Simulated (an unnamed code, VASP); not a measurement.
ZrS2: VASP beside the unnamed code

```xyz
3
Lattice="1.6959 1.0291 6.1728 -1.6959 1.0291 6.1728 0.0000 -2.0581 6.1728" Properties=species:S:1:pos:R:3 pbc="T T T"
Zr    0.0000    0.0178   -0.0023
S     0.0000   -0.0138    7.7601
S     0.0000   -0.0040    4.5878
```

Change from the starting cell: uniaxial_x strain -4.8%.

Alike in both runs: task single point; functional PBE; k mesh 8 × 8 × 8; occupations fermi-dirac, width 0.02 eV; no spin polarisation.

|  | VASP | unnamed code |
| --- | --- | --- |
| version | VASP 6.6.1 | unnamed code |
| potentials or method | VASP PAW PBE potentials, release 64 (Zr_sv, S) | plane waves, PAW |
| plane-wave cutoff (eV) | 520 | 420 |
| valence electrons in the cell | 24 | 24 |

```tsv
	VASP	unnamed code	unnamed code less VASP
pressure (GPa)	5.0	5.0	+0.05
traceless stress, the component that is largest in VASP (GPa)	3.72	3.73	+0.004
rms of the force components (eV/Å)	0.034	0.035	+0.0007
```

Atom by atom the forces differ by 0.001 eV/Å (rms over components). The functional is the same, so the differences come from potentials, cutoffs and numerics.
